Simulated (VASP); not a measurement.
# H6C2O in VASP: a series of runs, part 2 of 2

VASP 6.6.1. The steps go on from the part before.

## (3) Single point, r2SCAN+D3(BJ)

Contents of POSCAR:

```
H6C2O
1.0
    7.5290720000      0.0000000000      0.0000000000
    0.0000000000      7.5290720000      0.0000000000
    0.0000000000      0.0000000000      7.5290720000
C O H
8 4 24
Direct
    0.3951482998      0.2636181458      0.6700028901
    0.2378247943      0.1597673658      0.6065820595
    0.7312853430      0.7116813334      0.7227583957
    0.8961795026      0.7189597868      0.8359330340
    0.3429107863      0.8616201306      0.1188061424
    0.2393522070      0.6886771703      0.1754930754
    0.7001394063      0.2835010742      0.1933173172
    0.8222925747      0.1484777938      0.1049531735
    0.2225772313      0.0065745154      0.7128634180
    1.0461581454      0.6663370997      0.7299571581
    0.2491276481      0.5790620677      0.0312389097
    1.0014381586      0.1789596381      0.1674841202
    0.1377991869     -0.0801028334      0.6597493024
    0.1218344040      0.2423671868      0.6230781164
    0.2555959088      0.1190983431      0.4711736055
    0.4032502279      0.3937802693      0.6135019030
    0.3827828981      0.2806587585      0.8137125000
    0.5243408484      0.2000512148      0.6510364093
    1.1339246058      0.6454181870      0.8185736569
    0.9246026602      0.8492414470      0.8904417437
    0.9007086132      0.6440103110      0.9581393298
    0.6216171130      0.7545817067      0.8099670185
    0.7435179262      0.8008689517      0.6152152616
    0.7234490519      0.5822364297      0.6632025833
    0.2162152255      0.4613317551      0.0662897101
    0.3047121876      0.6245656835      0.2972477883
    0.0953238327      0.7113360053      0.2089102083
    0.3232802130      0.9678085161      0.2198677340
    0.4756495887      0.8255466278      0.1096815119
    0.2748147448      0.9123966406      0.0022977599
    1.0779283290      0.0986575769      0.1050859920
    0.7866839366      0.0120333555      0.1339076051
    0.7994610757      0.1688388689     -0.0491162789
    0.5572267074      0.2541747509      0.1642300671
    0.7078561608      0.2805923492      0.3419013658
    0.7492822489      0.4129991053      0.1504567894
```

Contents of INCAR.step1:

```
ALGO = Normal
EDIFF = 1E-5
ENCUT = 580
GGA = PE
GGA_COMPAT = False
ISMEAR = -1
LASPH = True
LCHARG = False
LREAL = Auto
LWAVE = True
NBANDS = 64
NELM = 120
PREC = Accurate
SIGMA = 0.02
```

Contents of INCAR.step2:

```
ALGO = Normal
EDIFF = 1E-6
ENCUT = 580
GGA_COMPAT = False
ISIF = 2
ISMEAR = -1
ISTART = 1
IVDW = 12
LASPH = True
LCHARG = False
LMIXTAU = True
LREAL = Auto
LWAVE = False
METAGGA = R2SCAN
NBANDS = 64
NELM = 120
PREC = Accurate
SIGMA = 0.02
VDW_A1 = 0.49484001
VDW_A2 = 5.73083694
VDW_S6 = 1.0
VDW_S8 = 0.78981345
```

Contents of KPOINTS:

```
k-points
0
Gamma
  1 1 1
```

Potentials or basis: VASP PAW PBE potentials, release 64 (C, O, H).

The run is started by

```console
cat potpaw_PBE.64/C/POTCAR potpaw_PBE.64/O/POTCAR potpaw_PBE.64/H/POTCAR > POTCAR
cp INCAR.step1 INCAR
mpirun -np 1 vasp_gam > vasp.out
cp INCAR.step2 INCAR
mpirun -np 1 vasp_gam > vasp.out
```

It took 3.8 min on 1 thread of Intel Xeon 8481C, shared host; peak memory 0.54 GiB.

Results (log left out):

* Free energy: -199.0792 eV
* Pressure: 0.0 GPa
* Largest force: 4.066 eV/Å
* Band gap on the k mesh: 5.28 eV
* Dispersion energy per atom: -0.016 eV

Forces in eV/Å, atoms in the order of the input:
```
C    0.566 -0.242  0.909
C    0.455  0.098  0.254
C    0.260  0.060  1.865
C    0.852  0.294 -0.443
C   -3.557 -0.063  1.970
C    0.339  1.757  2.364
C   -0.140 -0.621  1.034
C   -0.535  0.683 -1.370
O   -0.851 -1.421  0.142
O   -0.737  0.287 -0.528
O    0.328 -1.438 -1.837
O   -0.672  0.383 -0.440
H    0.831  0.601  0.559
H   -0.608  0.326 -0.291
H   -0.151  0.063 -0.913
H   -0.123  0.673 -0.404
H   -0.044  0.137  0.087
H   -0.128 -0.293 -0.230
H    1.203 -0.383  0.451
H   -0.226  0.940 -0.292
H   -0.711 -1.042  0.205
H   -0.180 -0.532 -0.667
H    0.115  1.077 -0.876
H   -0.587 -0.665  0.159
H   -0.259 -0.506 -0.054
H   -0.579  0.659 -0.962
H    0.818  0.302  0.075
H    0.364 -0.580 -0.121
H    1.866 -0.113 -0.639
H    0.645 -0.096 -0.671
H    0.252 -0.273 -0.243
H   -0.229 -0.346  0.140
H    0.867 -0.315  1.862
H    0.920  0.504 -0.284
H    0.248 -0.126 -0.773
H   -0.612  0.213 -0.037
```

Stress tensor (GPa, compression positive):
```
-0.68 -0.51 -0.48
-0.51  1.21  0.19
-0.48  0.19 -0.47
```

Levels at points of the mesh, in eV from the valence-band top:
```
           k point  band 36  band 37  band 38  band 39  band 40  band 41  band 42  band 43  band 44  band 45
(0.00, 0.00, 0.00)    -1.50    -0.63    -0.58    -0.08     0.00     5.28     6.46     6.84     6.97     7.14
```

Caveat: the k points lie up to 0.83 Å⁻¹ apart; the atoms stand as in a frame of molecular dynamics; the PAW data sets were made with another functional, which shifts forces and pressure a little.

## (4) Single point, r2SCAN+D3(BJ)

Contents of POSCAR:

```
H6C2O
1.0
    7.5290720000      0.0000000000      0.0000000000
    0.0000000000      7.5290720000      0.0000000000
    0.0000000000      0.0000000000      7.5290720000
C O H
8 4 24
Direct
    0.3871260628      0.2693293410      0.6680637401
    0.2383959139      0.1582797986      0.6059312489
    0.7336627940      0.7083210255      0.7319228718
    0.8947052173      0.7183222580      0.8403027624
    0.3453015192      0.8602388183      0.1230164886
    0.2401092724      0.6966064344      0.1812441161
    0.7037255056      0.2905670181      0.1930118347
    0.8217878644      0.1491950137      0.0987638317
    0.2226702042      0.0083011558      0.7151744597
    1.0470347474      0.6710521562      0.7309931423
    0.2520098094      0.5733641543      0.0320889480
    1.0016639501      0.1767017237      0.1672981743
    0.1372413493     -0.0594761214      0.6465072986
    0.1153794252      0.2300150669      0.6355763366
    0.2414108937      0.1123113180      0.4619427202
    0.3976320056      0.4069160183      0.6004591270
    0.3843900018      0.2818939705      0.8124772880
    0.5142599247      0.1890007162      0.6525239764
    1.1290501671      0.6407164123      0.8242051610
    0.9203657503      0.8524158090      0.8815960320
    0.8846508574      0.6383788068      0.9684858904
    0.6247914750      0.7589647170      0.8081872507
    0.7460813232      0.8047074062      0.6251633667
    0.6969251987      0.5844146530      0.6731506884
    0.2067718306      0.4610926818      0.0703008286
    0.3036762034      0.6266774976      0.2939538897
    0.1011545646      0.7397193173      0.2090164631
    0.3361503250      0.9719922987      0.2213021738
    0.4814139113      0.8306335761      0.0962402803
    0.2896107249      0.9203790321      0.0034267171
    1.0859240023      0.0966520177      0.1091635198
    0.7920365219      0.0144772158      0.1307066794
    0.7919701127      0.1675903750     -0.0463802179
    0.5653020718      0.2607625482      0.1418899965
    0.7118407156      0.2800212297      0.3345166576
    0.7374348392      0.4296811081      0.1512537003
```

Contents of INCAR.step1:

```
  PREC = Accurate
  ENCUT = 580
  ISMEAR = -1
  SIGMA = 0.02
  LREAL = Auto
  LASPH = T
  NELM = 120
  NBANDS = 64
  GGA = PE
  ALGO = Normal
  EDIFF = 1E-5
  LWAVE = T
  LCHARG = F
  GGA_COMPAT = F
```

Contents of INCAR.step2:

```
  PREC = Accurate
  ENCUT = 580
  EDIFF = 1E-6
  ISMEAR = -1
  SIGMA = 0.02
  LREAL = Auto
  LASPH = T
  NELM = 120
  ALGO = Normal
  ISIF = 2
  LWAVE = F
  LCHARG = F
  METAGGA = R2SCAN
  LMIXTAU = T
  IVDW = 12
  VDW_S6 = 1.0
  VDW_S8 = 0.78981345
  VDW_A1 = 0.49484001
  VDW_A2 = 5.73083694
  NBANDS = 64
  ISTART = 1
  GGA_COMPAT = F
```

Contents of KPOINTS:

```
regular mesh
0
Gamma
  1 1 1
```

The run is started by

```console
cat potpaw_PBE.64/C/POTCAR potpaw_PBE.64/O/POTCAR potpaw_PBE.64/H/POTCAR > POTCAR
cp INCAR.step1 INCAR
mpirun -np 1 vasp_gam > vasp.out
cp INCAR.step2 INCAR
mpirun -np 1 vasp_gam > vasp.out
```

It took 5.5 min on 1 thread of Intel Xeon 8481C, shared host; peak memory 0.54 GiB.

The run converged. Its results:

* Free energy: -198.8837 eV
* Pressure: -0.9 GPa
* Largest force: 2.672 eV/Å
* Band gap on the k mesh: 5.18 eV
* Dispersion energy per atom: -0.016 eV

Forces in eV/Å, atoms in the order of the input:
```
C    2.547  0.539 -0.601
C   -1.348  0.717 -0.679
C   -0.762  1.263 -0.523
C    1.078 -1.027  0.480
C   -1.056  0.990  0.839
C    0.632  0.249 -0.511
C   -0.582 -0.649 -1.858
C    0.092  1.889  0.401
O   -0.014 -1.312 -0.118
O   -0.914 -0.280  0.670
O   -0.233  0.744  0.043
O    0.093  0.017 -1.149
H    0.135 -0.893  0.902
H   -0.225  0.563 -0.900
H    0.181  0.832  0.985
H   -0.100 -1.752  0.854
H   -0.489  0.458  0.054
H   -0.685  0.898 -0.350
H    1.134 -0.279  0.027
H   -0.212  0.870  0.385
H    0.281  0.210 -1.166
H   -0.827  0.016  0.429
H    0.086  0.064 -0.436
H    0.137 -0.859  0.010
H   -0.352 -0.570  0.179
H   -0.488  0.559  0.003
H    0.464 -0.609  0.032
H    0.257 -0.901 -0.153
H    0.769 -0.203 -0.005
H   -0.086 -0.364 -0.343
H   -0.562  0.255  0.066
H   -0.800 -0.785  0.356
H    1.123 -0.054  0.508
H    0.860  0.465  0.729
H   -0.094 -0.074  0.675
H   -0.041 -0.985  0.165
```

Stress tensor (GPa, compression positive):
```
 0.11  0.71 -0.05
 0.71 -0.99 -0.42
-0.05 -0.42 -1.74
```

Levels at points of the mesh, in eV from the valence-band top:
```csv
k point,band 36,band 37,band 38,band 39,band 40,band 41,band 42,band 43,band 44,band 45
"(0.00, 0.00, 0.00)",-1.95,-0.85,-0.68,-0.06,0.00,5.18,6.35,6.64,6.87,6.96
```

Caveat: the k points lie up to 0.83 Å⁻¹ apart; the PAW data sets were made with another functional, which shifts forces and pressure a little.

## (5) Overview

| cell | gap on the mesh (eV) | pressure (GPa) | largest force (eV/Å) |
| --- | --- | --- | --- |
| as given, atomic positions A | 5.51 | -1.5 | 2.24 |
| as given, atomic positions B | 5.28 | 0.0 | 4.07 |
| as given, atomic positions C | 5.18 | -0.9 | 2.67 |

Alike in all rows: task single point; level r2SCAN+D3(BJ); potentials or basis VASP PAW PBE potentials, release 64 (C, O, H); no spin polarisation; k mesh 1 × 1 × 1; cutoff (eV) 580; smearing fermi-dirac 0.02 eV.

Caveats: all runs use coarse meshes; the PAW data sets were made with another functional, which shifts forces and pressure a little; the atoms stand as in a frame of molecular dynamics (at least some runs).

Absolute energies hang on the potentials; compare differences alone.
